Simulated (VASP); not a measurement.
# V2N3 (P3m1) in VASP: a series of runs

The runs below take V2N3 through single point, with PBEsol.

Program: VASP 6.6.1. These are calculated values, not measurements. Logs are shortened: lines on timing, memory, paths and dates and some standing lists are left out, and cuts for length are marked.

## 1. The cell of the first run

It takes space group P3m1 (No. 156, trigonal). The conventional cell has a = 2.780 Å, b = 2.780 Å, c = 6.196 Å, α = 90.00°, β = 90.00°, γ = 120.00°. V (site symmetry 3m) has 6 N at 1.97 to 2.06 Å within 2.6 Å. Within 2.6 Å of V (site symmetry 3m) lie 6 N at 1.98 to 2.05 Å. N (site symmetry 3m) has 6 V at 1.98 to 2.06 Å and 2 N at 2.43 Å within 2.6 Å. Within 1.8 Å of N (site symmetry 3m) lie 1 N at 1.33 Å. Within 1.8 Å of N (site symmetry 3m) lie 1 N at 1.33 Å.

## 2. Single point, PBEsol (all N atoms moved +0.062 Å, as atom 3 along Cartesian [0 0 1])

The input, INCAR:

```
PREC = Accurate ; ENCUT = 520
EDIFF = 1E-7 ; ISMEAR = 0
SIGMA = 0.15 ; LREAL = False
LASPH = True ; NELM = 80
ALGO = Normal ; ISIF = 2
LWAVE = False ; LCHARG = True
GGA = PS ; LELF = True
LVHAR = True ; NBANDS = 28
```

The input, KPOINTS:

```
regular mesh
0
Gamma
  18 18 8
```

The input, POSCAR:

```
V2N3
1.0
    2.7797869938      0.0000000000      0.0000000000
   -1.3898934969      2.4073661537      0.0000000000
    0.0000000000      0.0000000000      6.1963538749
V N
2 3
Direct
    0.6666666667      0.3333333333      0.3021155180
    0.3333333333      0.6666666667      0.6978844820
    0.0000000000      0.0000000000      0.5100865769
    0.0000000000      0.0000000000      0.1175264884
    0.0000000000      0.0000000000      0.9026466654
```

Potentials or basis: VASP PAW PBE potentials, release 64 (V_sv, N).

The run is started by

```
> cat potpaw_PBE.64/V_sv/POTCAR potpaw_PBE.64/N/POTCAR > POTCAR
> mpirun -np 1 vasp_std > vasp.out
```

OUTCAR:

```text
PREC = Accurate
   ENCUT = 520
   EDIFF = 1E-7
   ISMEAR = 0
   LREAL = False
   LASPH = True
   NELM = 80
   ISIF = 2
   GGA = PS

 ion  position               nearest neighbor table
   1  0.667  0.333  0.302-   4 1.97   4 1.97   4 1.97   3 2.06   3 2.06   3 2.06
   2  0.333  0.667  0.698-   3 1.98   3 1.98   3 1.98   5 2.05   5 2.05   5 2.05
   3  0.000  0.000  0.510-   2 1.98   2 1.98   2 1.98   1 2.06   1 2.06   1 2.06
   4  0.000  0.000  0.118-   5 1.33   1 1.97   1 1.97   1 1.97
   5  0.000  0.000  0.903-   4 1.33   2 2.05   2 2.05   2 2.05

  LATTYP: Found a hexagonal cell.
 ALAT       =     2.7797869938
 C/A-ratio  =     2.2290750654

  Lattice vectors:

 A1 = (   2.7797869938,   0.0000000000,   0.0000000000)
 A2 = (  -1.3898934969,   2.4073661537,   0.0000000000)
 A3 = (   0.0000000000,   0.0000000000,   6.1963538749)

Analysis of symmetry for initial positions (statically):
=====================================================================
 Subroutine PRICEL returns:
 Original cell was already a primitive cell.

 Routine SETGRP: Setting up the symmetry group for a
 hexagonal supercell.

 Subroutine GETGRP returns: Found  6 space group operations
 (whereof  6 operations were pure point group operations)
 out of a pool of 24 trial point group operations.

The static configuration has the point symmetry C_3v.

Analysis of symmetry for dynamics (positions and initial velocities):
=====================================================================
 Subroutine PRICEL returns:
 Original cell was already a primitive cell.

 Routine SETGRP: Setting up the symmetry group for a
 hexagonal supercell.

 Subroutine GETGRP returns: Found  6 space group operations
 (whereof  6 operations were pure point group operations)
 out of a pool of 24 trial point group operations.

The dynamic configuration has the point symmetry C_3v.

 Subroutine INISYM returns: Found  6 space group operations
 (whereof  6 operations are pure point group operations),
 and found     1 'primitive' translations

----------------------------------------------------------------------------------------

                                     Primitive cell

  volume of cell :      41.4658

  direct lattice vectors                    reciprocal lattice vectors
     2.779786994  0.000000000  0.000000000     0.359739794  0.207695867  0.000000000
    -1.389893497  2.407366154  0.000000000     0.000000000  0.415391734  0.000000000
     0.000000000  0.000000000  6.196353875     0.000000000  0.000000000  0.161385231

  length of vectors
     2.779786994  2.779786994  6.196353875     0.415391734  0.415391734  0.161385231

  position of ions in fractional coordinates (direct lattice)
     0.666666667  0.333333333  0.302115518
     0.333333333  0.666666667  0.697884482
     0.000000000  0.000000000  0.510086577
     0.000000000  0.000000000  0.117526488
     0.000000000  0.000000000  0.902646665

  ion indices of the primitive-cell ions
   primitive index   ion index
                 1           1
                 2           2
                 3           3
                 4           4
                 5           5

----------------------------------------------------------------------------------------

 KPOINTS: regular mesh

Automatic generation of k-mesh.
 Grid dimensions read from file:
 generate k-points for:   18   18    8

 Generating k-lattice:

  Cartesian coordinates                     Fractional coordinates (reciprocal lattice)
     0.019985544  0.011538659  0.000000000     0.055555556  0.000000000  0.000000000
     0.000000000  0.023077319  0.000000000     0.000000000  0.055555556  0.000000000
     0.000000000  0.000000000  0.020173154     0.000000000  0.000000000  0.125000000

  Length of vectors
     0.023077319  0.023077319  0.020173154

  Shift w.r.t. Gamma in fractional coordinates (k-lattice)
     0.000000000  0.000000000  0.000000000

 Subroutine IBZKPT returns following result:
 ===========================================

 Found    266 irreducible k-points:

 Following reciprocal coordinates:
            Coordinates               Weight
  0.000000  0.000000  0.000000      1.000000
  0.055556  0.000000  0.000000      6.000000
  0.111111  0.000000  0.000000      6.000000
  0.166667  0.000000  0.000000      6.000000
  0.222222  0.000000  0.000000      6.000000
  0.277778  0.000000  0.000000      6.000000
[... 16 lines left out ...]
  0.333333  0.111111  0.000000     12.000000
  0.388889  0.111111  0.000000     12.000000
 [... further k-points ...]
   k-points           NKPTS =    266   k-points in BZ     NKDIM =    266   number of bands    NBANDS=     28
   number of dos      NEDOS =    301   number of ions     NIONS =      5
   total plane-waves  NPLWV =  27648
   dimension x,y,z NGX =    24 NGY =   24 NGZ =   48
   dimension x,y,z NGXF=    48 NGYF=   48 NGZF=   96
   ions per type =               2   3
   NGX,Y,Z   is equivalent  to a cutoff of  14.35, 14.35, 12.88 a.u.
   NGXF,Y,Z  is equivalent  to a cutoff of  28.71, 28.71, 25.76 a.u.
 SYSTEM =  unknown system
   PREC   = accura    normal or accurate (medium, high low for compatibility)
   ISTART =      0    job   : 0-new  1-cont  2-samecut
   ICHARG =      2    charge: 1-file 2-atom 10-const
   ISPIN  =      1    spin polarized calculation?
   LNONCOLLINEAR =      F non collinear calculations
   LSORBIT =      F    spin-orbit coupling
   LASPH  =      T    aspherical Exc in radial PAW
   ENCUT  =  520.0 eV  38.22 Ry    6.18 a.u.   5.17  5.17 11.52*2*pi/ulx,y,z
   NELM   =     80;   NELMIN=  2; NELMDL= -5     # of ELM steps
   EDIFF  = 0.1E-06   stopping-criterion for ELM
   LREAL  =      F    real-space projection
   EDIFFG = 0.1E-05   stopping-criterion for IOM
   NSW    =      0    number of steps for IOM
   IBRION =     -1    ionic relax: 0-MD 1-quasi-New 2-CG
   NFREE  =      0    steps in history (QN), initial steepest desc. (CG)
   ISIF   =      2    stress and relaxation
   ISYM   =      2    0-nonsym 1-usesym 2-fastsym
   POTIM  = 0.5000    time-step for ionic-motion
   TEBEG  =    0.0;   TEEND  =   0.0 temperature during run
   PSTRESS=    0.0 pullay stress
   NELECT =      41.0000    total number of electrons
   NUPDOWN=      -1.0000    fix difference up-down
   EMIN   =  10.00;   EMAX   =-10.00  energy-range for DOS
   EFERMI =   0.00;   METHOD = LEGACY
   ISMEAR =     0;   SIGMA  =   0.15  broadening in eV -4-tet -1-fermi 0-gaus
   EFERMI_NEDOS =   21; number of points for ismear=-14 and -15
   IALGO  =     38    algorithm
   IMIX   =      4    mixing-type and parameters
     AMIX     =   0.40;   BMIX     =  1.00
     AMIX_MAG =   1.60;   BMIX_MAG =  1.00
  volume/ion in A,a.u.               =       8.29        55.96
  Fermi-wavevector in a.u.,A,eV,Ry     =   1.630946  3.082040 36.191276  2.659984
  Thomas-Fermi vector in A             =   2.723163
   LORBIT       =      0    0 simple, 1 ext, 2 COOP (PROOUT), +10 PAW based schemes
   GGA     = PS    functional components
   LHFCALC =     F    Hartree Fock is set to
   AEXX    =    0.0000 exact exchange contribution
   IVDW    =     0    specifies the selected vdW correction
   LEPSILON=     F    determine dielectric tensor
   LRPA    =     F    only Hartree local field effects (RPA)
 non-spin polarized calculation
 Gauss-broadening in eV      SIGMA  =   0.15
  energy-cutoff  :      520.00
  volume of cell :       41.47
 maximum number of plane-waves:      1134
 NGX is ok and might be reduce to    24
   NGX = 11   NGY = 11   NGZ = 23

 number of electron      41.0000003 magnetization

 Free energy of the ion-electron system (eV)
  ---------------------------------------------------
  ext. energy  EPLUGINS =         0.00000000
  ---------------------------------------------------
  free energy    TOTEN  =       -49.79237553 eV

  energy without entropy =      -49.76701648  energy(sigma->0) =      -49.77969600

 E-fermi :  10.3230     XC(G=0): -13.6008

 val. band max:       10.3215821550   @ k =  -0.0556   0.3889   0.2500
 cond. band min:      10.3232090049   @ k =   0.3333   0.1111   0.0000
 fundamental gap:      0.0016268499
 Fermi energy:        10.3229573949

 k-point     1 :       0.0000    0.0000    0.0000
  band No.  band energies     occupation
      1     -54.1252      2.00000
      2     -54.0823      2.00000
      3     -28.2152      2.00000
      4     -27.9200      2.00000
      5     -27.8692      2.00000
      6     -27.8692      2.00000
[... 20 lines left out ...]
     27      14.0636      0.00000
     28      14.6377      0.00000

 k-point     2 :       0.0556    0.0000    0.0000
  band No.  band energies     occupation
      1     -54.1223      2.00000
      2     -54.0799      2.00000
      3     -28.2099      2.00000
      4     -27.9221      2.00000
      5     -27.8843      2.00000
      6     -27.8738      2.00000
[... 20 lines left out ...]
     27      14.0786      0.00000
     28      14.6134      0.00000

 k-point     3 :       0.1111    0.0000    0.0000
  band No.  band energies     occupation
      1     -54.1140      2.00000
      2     -54.0729      2.00000
      3     -28.1950      2.00000
      4     -27.9509      2.00000
      5     -27.9180      2.00000
      6     -27.8948      2.00000
[... 20 lines left out ...]
     27      14.1335      0.00000
     28      14.5516      0.00000

 k-point     4 :       0.1667    0.0000    0.0000
  band No.  band energies     occupation
      1     -54.1012      2.00000
      2     -54.0623      2.00000
      3     -28.1744      2.00000
      4     -28.0248      2.00000
      5     -27.9866      2.00000
      6     -27.9065      2.00000
[... 578 lines left out ...]
     27      13.9346      0.00000
     28      14.7589      0.00000

 k-point    23 :       0.3333    0.1111    0.0000
  band No.  band energies     occupation
      1     -54.0354      2.00000
      2     -54.0097      2.00000
      3     -28.3911      2.00000
      4     -28.3389      2.00000
      5     -28.0381      2.00000
      6     -28.0068      2.00000
[... 20 lines left out ...]
     27      14.0431      0.00000
     28      14.7083      0.00000

 k-point    24 :       0.3889    0.1111    0.0000
  band No.  band energies     occupation
      1     -54.0271      2.00000
      2     -54.0035      2.00000
      3     -28.4349      2.00000
      4     -28.3775      2.00000
      5     -28.0514      2.00000
      6     -28.0061      2.00000
[... 20 lines left out ...]
     27      14.1820      0.00000
     28      14.7023      0.00000

 [... further k-points ...]
[... 5 lines left out ...]
  --------------------------------------------------------------------------------------
  -------------------------------------------------------------------------------------
  Total        0.5057457      0.5057457      0.4351639      0.0000000      0.0000000      0.0000000
  in kB       19.5412767     19.5412767     16.8140978      0.0000000      0.0000000      0.0000000
  external PRESSURE =      18.6322170 kB  Pullay stress =       0.0000000 kB

 VOLUME and BASIS-vectors are now :
 -----------------------------------------------------------------------------
  energy-cutoff  :      520.00
  volume of cell :       41.47
      direct lattice vectors                 reciprocal lattice vectors
     2.779786994  0.000000000  0.000000000     0.359739794  0.207695867  0.000000000
    -1.389893497  2.407366154  0.000000000     0.000000000  0.415391734  0.000000000
     0.000000000  0.000000000  6.196353875     0.000000000  0.000000000  0.161385231

 POSITION                                       TOTAL-FORCE (eV/Angst)
 -----------------------------------------------------------------------------------
      1.38989      0.80246      1.87201        -0.000000      0.000000      1.752837
     -0.00000      1.60491      4.32434         0.000000     -0.000000      1.753314
      0.00000      0.00000      3.16068        -0.000000     -0.000000     -1.004132
      0.00000      0.00000      0.72824        -0.000000      0.000000     -1.239613
      0.00000      0.00000      5.59312        -0.000000     -0.000000     -1.262406
 -----------------------------------------------------------------------------------
    total drift:                                0.000000     -0.000000     -0.000090

  FREE ENERGIE OF THE ION-ELECTRON SYSTEM (eV)
  ---------------------------------------------------
  free  energy   TOTEN  =       -49.7923755344 eV

  energy  without entropy=      -49.7670164756  energy(sigma->0) =      -49.77969600
```

Wall time 2.2 min (1 thread of Intel Xeon 6975P-C (Granite Rapids), shared host); peak memory 0.36 GiB.

Results:

* Free energy: -49.7924 eV
* Pressure: 1.9 GPa
* Largest force: 1.753 eV/Å

Forces on the atoms (eV/Å):
```
V    0.000  0.000  1.753
V    0.000  0.000  1.753
N    0.000  0.000 -1.004
N    0.000  0.000 -1.240
N    0.000  0.000 -1.262
```

Stress tensor (GPa, compression positive):
```
1.95 0.00 0.00
0.00 1.95 0.00
0.00 0.00 1.68
```

Caveat: the cell differs from its parent crystal (all N atoms moved +0.062 Å, as atom 3 along Cartesian [0 0 1]); the PAW data sets were made with another functional, which shifts forces and pressure a little; the run has no spin polarisation.

(Part 1 of 2 ends here.)
